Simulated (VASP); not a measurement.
# Na16H (a cell with a defect) in VASP: a series of runs

Runs on Na16H (a cell with a defect). Level: PBE. Tasks: single point.

Everything below comes from runs of VASP 6.6.1. Logs are shortened: lines on timing, memory, paths and dates and some standing lists are left out, and cuts for length are marked.

### Step 1. The cell of the first run

The cell holds a defect, 17 atoms: a = 8.460 Å, b = 8.460 Å, c = 8.460 Å, α = 90.00°, β = 90.00°, γ = 90.00°.

### Step 2. Single point, PBE

Contents of INCAR:

```
PREC = Accurate
ENCUT = 520
EDIFF = 1E-6
ISMEAR = 0
SIGMA = 0.15
LREAL = Auto
LASPH = T
NELM = 60
ALGO = Normal
ISIF = 2
LWAVE = F
LCHARG = F
GGA = PE
NBANDS = 70
```

Contents of KPOINTS:

```
Automatic mesh
0
Gamma
  2 2 2
```

Contents of POSCAR:

```
Na16H
1.0
    8.4600000000      0.0000000000      0.0000000000
    0.0000000000      8.4600000000      0.0000000000
    0.0000000000      0.0000000000      8.4600000000
Na H
16 1
Direct
   -0.0121413712     -0.0000252955      0.0312309693
    0.5039100473      0.0000184397      0.0046047281
    0.0110658392      0.4999906619      0.0059600473
   -0.0172320331     -0.0000140662      0.4737371158
    0.2660260047      0.2524589835      0.2560109929
    0.4960575650      0.5000066194     -0.0142809693
    0.5111769504      0.0000191489      0.4990391253
    0.7454572104      0.2598483452      0.2487028369
    0.0045406619      0.4999931442      0.4977542553
    0.2660386525      0.7475611111      0.2560104019
    0.2394872340      0.2381696217      0.7482719858
    0.5026234043      0.5000063830      0.5179527187
    0.7455283688      0.7402509456      0.2486949173
    0.7596497636      0.2459570922      0.7543516548
    0.2394929078      0.7618356974      0.7482699764
    0.7596546099      0.7540617021      0.7543470449
    0.8206083924      0.0000349882      0.2520027187
```

Potentials or basis: VASP PAW PBE potentials, release 64 (Na_pv, H).

Started as:

```console
> cat potpaw_PBE.64/Na_pv/POTCAR potpaw_PBE.64/H/POTCAR > POTCAR
> mpirun -np 1 vasp_std > vasp.out
```

OUTCAR:

```text
PREC = Accurate
   ENCUT = 520
   EDIFF = 1E-6
   ISMEAR = 0
   LREAL = Auto
   LASPH = T
   NELM = 60
   ISIF = 2
   GGA = PE

 ion  position               nearest neighbor table
   1  0.988  1.000  0.031-
   2  0.504  0.000  0.005-
   3  0.011  0.500  0.006-
   4  0.983  1.000  0.474-
   5  0.266  0.252  0.256-
   6  0.496  0.500  0.986-
[... 9 lines left out ...]
  16  0.760  0.754  0.754-
  17  0.821  0.000  0.252-

  LATTYP: Found a simple cubic cell.
 ALAT       =     8.4600000000

  Lattice vectors:

 A1 = (   8.4600000000,   0.0000000000,   0.0000000000)
 A2 = (   0.0000000000,   8.4600000000,   0.0000000000)
 A3 = (   0.0000000000,   0.0000000000,   8.4600000000)

Analysis of symmetry for initial positions (statically):
=====================================================================
 Subroutine PRICEL returns:
 Original cell was already a primitive cell.

 Routine SETGRP: Setting up the symmetry group for a
 simple cubic supercell.

 Subroutine GETGRP returns: Found  1 space group operations
 (whereof  1 operations were pure point group operations)
 out of a pool of 48 trial point group operations.

The static configuration has the point symmetry C_1 .

Analysis of symmetry for dynamics (positions and initial velocities):
=====================================================================
 Subroutine PRICEL returns:
 Original cell was already a primitive cell.

 Routine SETGRP: Setting up the symmetry group for a
 simple cubic supercell.

 Subroutine GETGRP returns: Found  1 space group operations
 (whereof  1 operations were pure point group operations)
 out of a pool of 48 trial point group operations.

The dynamic configuration has the point symmetry C_1 .

 Subroutine INISYM returns: Found  1 space group operations
 (whereof  1 operations are pure point group operations),
 and found     1 'primitive' translations

----------------------------------------------------------------------------------------

                                     Primitive cell

  volume of cell :     605.4957

  direct lattice vectors                    reciprocal lattice vectors
     8.460000000  0.000000000  0.000000000     0.118203310  0.000000000  0.000000000
     0.000000000  8.460000000  0.000000000     0.000000000  0.118203310  0.000000000
     0.000000000  0.000000000  8.460000000     0.000000000  0.000000000  0.118203310

  length of vectors
     8.460000000  8.460000000  8.460000000     0.118203310  0.118203310  0.118203310

  position of ions in fractional coordinates (direct lattice)
     0.987858629  0.999974704  0.031230969
     0.503910047  0.000018440  0.004604728
     0.011065839  0.499990662  0.005960047
     0.982767967  0.999985934  0.473737116
     0.266026005  0.252458983  0.256010993
     0.496057565  0.500006619  0.985719031
[... 9 lines left out ...]
     0.759654610  0.754061702  0.754347045
     0.820608392  0.000034988  0.252002719

  ion indices of the primitive-cell ions
   primitive index   ion index
                 1           1
                 2           2
                 3           3
                 4           4
                 5           5
                 6           6
[... 9 lines left out ...]
                16          16
                17          17

----------------------------------------------------------------------------------------

 KPOINTS: Automatic mesh

Automatic generation of k-mesh.
 Grid dimensions read from file:
 generate k-points for:    2    2    2

 Generating k-lattice:

  Cartesian coordinates                     Fractional coordinates (reciprocal lattice)
     0.059101655  0.000000000  0.000000000     0.500000000  0.000000000  0.000000000
     0.000000000  0.059101655  0.000000000     0.000000000  0.500000000  0.000000000
     0.000000000  0.000000000  0.059101655     0.000000000  0.000000000  0.500000000

  Length of vectors
     0.059101655  0.059101655  0.059101655

  Shift w.r.t. Gamma in fractional coordinates (k-lattice)
     0.000000000  0.000000000  0.000000000

 Subroutine IBZKPT returns following result:
 ===========================================

 Found      8 irreducible k-points:

 Following reciprocal coordinates:
            Coordinates               Weight
  0.000000  0.000000  0.000000      1.000000
  0.500000  0.000000  0.000000      1.000000
  0.000000  0.500000  0.000000      1.000000
  0.000000  0.000000  0.500000      1.000000
  0.500000  0.500000  0.000000      1.000000
  0.000000  0.500000  0.500000      1.000000
  0.500000  0.000000  0.500000      1.000000
  0.500000  0.500000  0.500000      1.000000
   k-points           NKPTS =      8   k-points in BZ     NKDIM =      8   number of bands    NBANDS=     70
   number of dos      NEDOS =    301   number of ions     NIONS =     17
   total plane-waves  NPLWV = 262144
   dimension x,y,z NGX =    64 NGY =   64 NGZ =   64
   dimension x,y,z NGXF=   128 NGYF=  128 NGZF=  128
   ions per type =              16   1
   NGX,Y,Z   is equivalent  to a cutoff of  12.58, 12.58, 12.58 a.u.
   NGXF,Y,Z  is equivalent  to a cutoff of  25.15, 25.15, 25.15 a.u.
 SYSTEM =  unknown system
   PREC   = accura    normal or accurate (medium, high low for compatibility)
   ISTART =      0    job   : 0-new  1-cont  2-samecut
   ICHARG =      2    charge: 1-file 2-atom 10-const
   ISPIN  =      1    spin polarized calculation?
   LNONCOLLINEAR =      F non collinear calculations
   LSORBIT =      F    spin-orbit coupling
   LASPH  =      T    aspherical Exc in radial PAW
   ENCUT  =  520.0 eV  38.22 Ry    6.18 a.u.  15.73 15.73 15.73*2*pi/ulx,y,z
   NELM   =     60;   NELMIN=  2; NELMDL= -5     # of ELM steps
   EDIFF  = 0.1E-05   stopping-criterion for ELM
   LREAL  =      T    real-space projection
   EDIFFG = 0.1E-04   stopping-criterion for IOM
   NSW    =      0    number of steps for IOM
   IBRION =     -1    ionic relax: 0-MD 1-quasi-New 2-CG
   NFREE  =      0    steps in history (QN), initial steepest desc. (CG)
   ISIF   =      2    stress and relaxation
   ISYM   =      2    0-nonsym 1-usesym 2-fastsym
   POTIM  = 0.5000    time-step for ionic-motion
   TEBEG  =    0.0;   TEEND  =   0.0 temperature during run
   PSTRESS=    0.0 pullay stress
   NELECT =     113.0000    total number of electrons
   NUPDOWN=      -1.0000    fix difference up-down
   EMIN   =  10.00;   EMAX   =-10.00  energy-range for DOS
   EFERMI =   0.00;   METHOD = LEGACY
   ISMEAR =     0;   SIGMA  =   0.15  broadening in eV -4-tet -1-fermi 0-gaus
   EFERMI_NEDOS =   21; number of points for ismear=-14 and -15
   IALGO  =     38    algorithm
   IMIX   =      4    mixing-type and parameters
     AMIX     =   0.40;   BMIX     =  1.00
     AMIX_MAG =   1.60;   BMIX_MAG =  1.00
  volume/ion in A,a.u.               =      35.62       240.36
  Fermi-wavevector in a.u.,A,eV,Ry     =   0.935543  1.767921 11.908383  0.875241
  Thomas-Fermi vector in A             =   2.062462
   LORBIT       =      0    0 simple, 1 ext, 2 COOP (PROOUT), +10 PAW based schemes
   GGA     = PE    functional components
   LHFCALC =     F    Hartree Fock is set to
   AEXX    =    0.0000 exact exchange contribution
   IVDW    =     0    specifies the selected vdW correction
   LEPSILON=     F    determine dielectric tensor
   LRPA    =     F    only Hartree local field effects (RPA)
 non-spin polarized calculation
 Gauss-broadening in eV      SIGMA  =   0.15
  energy-cutoff  :      520.00
  volume of cell :      605.50
 maximum number of plane-waves:     16384
 NGX is ok and might be reduce to    64

 number of electron     113.0000016 magnetization

 Free energy of the ion-electron system (eV)
  ---------------------------------------------------
  ext. energy  EPLUGINS =         0.00000000
  ---------------------------------------------------
  free energy    TOTEN  =       -24.02459741 eV

  energy without entropy =      -23.81808613  energy(sigma->0) =      -23.92134177

 E-fermi :   0.1686     XC(G=0):  -6.4721

 val. band max:        0.0075513149   @ k =   0.0000   0.0000   0.0000
 cond. band min:       0.1818196356   @ k =   0.5000   0.5000   0.0000
 fundamental gap:      0.1742683207
 Fermi energy:         0.1686144666

 k-point     1 :       0.0000    0.0000    0.0000
  band No.  band energies     occupation
      1     -24.7352      2.00000
      2     -24.7304      2.00000
      3     -24.7253      2.00000
      4     -24.7252      2.00000
      5     -24.7221      2.00000
      6     -24.7209      2.00000
[... 60 lines left out ...]
     67       1.4765      0.00000
     68       2.4473      0.00000

 k-point     2 :       0.5000    0.0000    0.0000
  band No.  band energies     occupation
      1     -24.7351      2.00000
      2     -24.7304      2.00000
      3     -24.7252      2.00000
      4     -24.7251      2.00000
      5     -24.7221      2.00000
      6     -24.7209      2.00000
[... 60 lines left out ...]
     67       1.9907      0.00000
     68       2.0029      0.00000

 k-point     3 :       0.0000    0.5000    0.0000
  band No.  band energies     occupation
      1     -24.7351      2.00000
      2     -24.7304      2.00000
      3     -24.7252      2.00000
      4     -24.7251      2.00000
      5     -24.7220      2.00000
      6     -24.7209      2.00000
[... 60 lines left out ...]
     67       1.9838      0.00000
     68       1.9909      0.00000

 k-point     4 :       0.0000    0.0000    0.5000
  band No.  band energies     occupation
      1     -24.7344      2.00000
      2     -24.7308      2.00000
      3     -24.7251      2.00000
      4     -24.7245      2.00000
      5     -24.7221      2.00000
      6     -24.7221      2.00000
[... 60 lines left out ...]
     67       1.9966      0.00000
     68       2.0056      0.00000

 k-point     5 :       0.5000    0.5000    0.0000
  band No.  band energies     occupation
      1     -24.7351      2.00000
      2     -24.7304      2.00000
      3     -24.7252      2.00000
      4     -24.7251      2.00000
      5     -24.7220      2.00000
      6     -24.7209      2.00000
[... 60 lines left out ...]
     67       2.5007      0.00000
     68       2.5307      0.00000

 k-point     6 :       0.0000    0.5000    0.5000
  band No.  band energies     occupation
      1     -24.7344      2.00000
      2     -24.7308      2.00000
      3     -24.7250      2.00000
      4     -24.7245      2.00000
      5     -24.7221      2.00000
      6     -24.7221      2.00000
[... 60 lines left out ...]
     67       2.5056      0.00000
     68       2.5378      0.00000

 k-point     7 :       0.5000    0.0000    0.5000
  band No.  band energies     occupation
      1     -24.7344      2.00000
      2     -24.7308      2.00000
      3     -24.7250      2.00000
      4     -24.7244      2.00000
      5     -24.7221      2.00000
      6     -24.7221      2.00000
[... 60 lines left out ...]
     67       2.5079      0.00000
     68       2.5321      0.00000

 k-point     8 :       0.5000    0.5000    0.5000
  band No.  band energies     occupation
      1     -24.7344      2.00000
      2     -24.7307      2.00000
      3     -24.7250      2.00000
      4     -24.7244      2.00000
      5     -24.7221      2.00000
      6     -24.7220      2.00000
[... 60 lines left out ...]
     67       2.4994      0.00000
     68       2.5171      0.00000
 [bands above 68 left out]

------------------------ aborting loop because EDIFF is reached ----------------------------------------

  FORCE on cell =-STRESS in cart. coord.  units (eV):
  Direction    XX          YY          ZZ          XY          YZ          ZX
  --------------------------------------------------------------------------------------
  -------------------------------------------------------------------------------------
  Total       -0.6837061     -0.5363260     -0.6318374      0.0004684      0.0000030      0.0504977
  in kB       -1.8091265     -1.4191502     -1.6718789      0.0012394      0.0000081      0.1336199
  external PRESSURE =      -1.6333852 kB  Pullay stress =       0.0000000 kB

 VOLUME and BASIS-vectors are now :
 -----------------------------------------------------------------------------
  energy-cutoff  :      520.00
  volume of cell :      605.50
      direct lattice vectors                 reciprocal lattice vectors
     8.460000000  0.000000000  0.000000000     0.118203310  0.000000000  0.000000000
     0.000000000  8.460000000  0.000000000     0.000000000  0.118203310  0.000000000
     0.000000000  0.000000000  8.460000000     0.000000000  0.000000000  0.118203310

 POSITION                                       TOTAL-FORCE (eV/Angst)
 -----------------------------------------------------------------------------------
      8.35728      8.45979      0.26421         0.001411      0.000316      0.000033
      4.26308      0.00016      0.03896        -0.002613     -0.000036     -0.005017
      0.09362      4.22992      0.05042        -0.004194      0.000110      0.000124
      8.31422      8.45988      4.00782         0.005021      0.000258      0.001230
      2.25058      2.13580      2.16585        -0.000746      0.001065     -0.004252
      4.19665      4.23006      8.33918         0.004700      0.000082      0.001596
[... 9 lines left out ...]
      6.42668      6.37936      6.38178        -0.003408     -0.000415      0.000312
      6.94235      0.00030      2.13194         0.012031      0.000156     -0.004279
 -----------------------------------------------------------------------------------
    total drift:                               -0.000512      0.000010      0.001419

  FREE ENERGIE OF THE ION-ELECTRON SYSTEM (eV)
  ---------------------------------------------------
  free  energy   TOTEN  =       -24.0245974120 eV

  energy  without entropy=      -23.8180861325  energy(sigma->0) =      -23.92134177
```

It took 13 min on 1 thread of Intel Xeon 8259CL, shared host; peak memory 0.64 GiB.

Results:

- Free energy: -24.0246 eV
- Pressure: -0.2 GPa
- Largest force: 0.013 eV/Å
- Band gap on the k mesh: zero (an odd number of electrons rules out a gap without spin polarisation)

Forces in eV/Å, atoms in the order of the input:
```
Na   0.001  0.000  0.000
Na  -0.003  0.000 -0.005
Na  -0.004  0.000  0.000
Na   0.005  0.000  0.001
Na  -0.001  0.001 -0.004
Na   0.005  0.000  0.002
Na  -0.002  0.000  0.001
Na  -0.003  0.006  0.004
Na  -0.001  0.000 -0.002
Na  -0.001 -0.001 -0.004
Na   0.001  0.004  0.004
Na   0.001  0.000 -0.001
Na  -0.004 -0.007  0.004
Na  -0.003  0.000  0.000
Na   0.001 -0.004  0.004
Na  -0.003  0.000  0.000
H    0.012  0.000 -0.004
```

Caveat: the k points lie up to 0.37 Å⁻¹ apart, too coarse for converged energies and pressures of a metal.

### Step 3. Single point, PBE

Edit INCAR of step 2 so:

```diff
@@ -2,3 +2,3 @@
 ENCUT = 520
-EDIFF = 1E-6
+EDIFF = 1E-7
 ISMEAR = 0
```

Contents of KPOINTS:

```
regular mesh
0
Gamma
  2 2 2
```

Contents of POSCAR:

```
Na16H
1.0
    8.4600000000      0.0000000000      0.0000000000
    0.0000000000      8.4600000000      0.0000000000
    0.0000000000      0.0000000000      8.4600000000
Na H
16 1
Direct
   -0.0019230496     -0.0002970449      0.0151464539
    0.5048951537     -0.0002938534      0.0049224586
    0.0183836879      0.4996951537      0.0028907801
   -0.0286751773     -0.0003278960      0.4804182033
    0.2558074468      0.2463949173      0.2601309693
    0.4857106383      0.4996920804     -0.0054895981
    0.5326270686     -0.0003276596      0.4885893617
    0.7494866430      0.2624273050      0.2444807329
   -0.0023706856      0.4996998818      0.5040288416
    0.2558095745      0.7530145390      0.2601264775
    0.2473873522      0.2366973995      0.7393556738
    0.5062453901      0.4996964539      0.5127477541
    0.7494806147      0.7370346336      0.2445125296
    0.7570117021      0.2515179669      0.7661621749
    0.2473886525      0.7627041371      0.7393674941
    0.7570099291      0.7478939716      0.7661687943
    0.7499288416     -0.0002807329      0.3179639480
```

Potentials or basis: VASP PAW PBE potentials, release 64 (Na_pv, H).

Started as:

```console
> cat potpaw_PBE.64/Na_pv/POTCAR potpaw_PBE.64/H/POTCAR > POTCAR
> mpirun -np 1 vasp_std > vasp.out
```

Run time: 14 min. Hardware: 1 thread of Intel Xeon 8259CL, shared host; peak memory 0.64 GiB.

The run converged. Its results:

| Quantity | Value |
| --- | --- |
| Free energy | -24.0233 eV |
| Pressure | -0.2 GPa |
| Largest force | 0.017 eV/Å |
| Band gap on the k mesh | zero (an odd number of electrons rules out a gap without spin polarisation) |

Forces in eV/Å, atoms in the order of the input:
```
Na   0.003  0.000 -0.010
Na   0.002  0.000  0.001
Na   0.003  0.000 -0.004
Na   0.015  0.000  0.009
Na  -0.004  0.000 -0.001
Na   0.000  0.000  0.005
Na  -0.004  0.000 -0.007
Na  -0.008 -0.013  0.005
Na   0.002  0.000  0.004
Na  -0.004  0.000 -0.001
Na   0.002  0.004  0.002
Na   0.002  0.000 -0.006
Na  -0.008  0.012  0.005
Na  -0.003  0.002  0.001
Na   0.002 -0.004  0.002
Na  -0.003 -0.003  0.001
H    0.005  0.000 -0.005
```

Levels at points of the mesh, in eV from the Fermi level:
```
           k point  band 53  band 54  band 55  band 56  band 57  band 58  band 59  band 60
(0.00, 0.00, 0.00)    -0.99    -0.99    -0.96    -0.16     0.86     0.87     0.87     0.87
(0.50, 0.00, 0.00)    -0.49    -0.47    -0.46    -0.45    -0.45    -0.43     0.51     1.33
(0.00, 0.50, 0.00)    -0.48    -0.47    -0.47    -0.47    -0.47    -0.45     0.60     1.35
(0.00, 0.00, 0.50)    -0.49    -0.47    -0.47    -0.46    -0.45    -0.44     0.50     1.34
(0.50, 0.50, 0.00)    -1.22     0.01     0.03     0.04     0.05     0.06     0.06     0.07
(0.00, 0.50, 0.50)    -1.20     0.01     0.04     0.04     0.05     0.05     0.06     0.07
(0.50, 0.00, 0.50)    -1.22     0.01     0.03     0.04     0.04     0.04     0.07     0.09
(0.50, 0.50, 0.50)    -1.52    -1.51    -1.49    -1.46     0.16     2.26     2.28     2.29
```

Caveat: the k points lie up to 0.37 Å⁻¹ apart, too coarse for converged energies and pressures of a metal.

The gap in the log of VASP goes by the Fermi energy; the results here count the filled bands.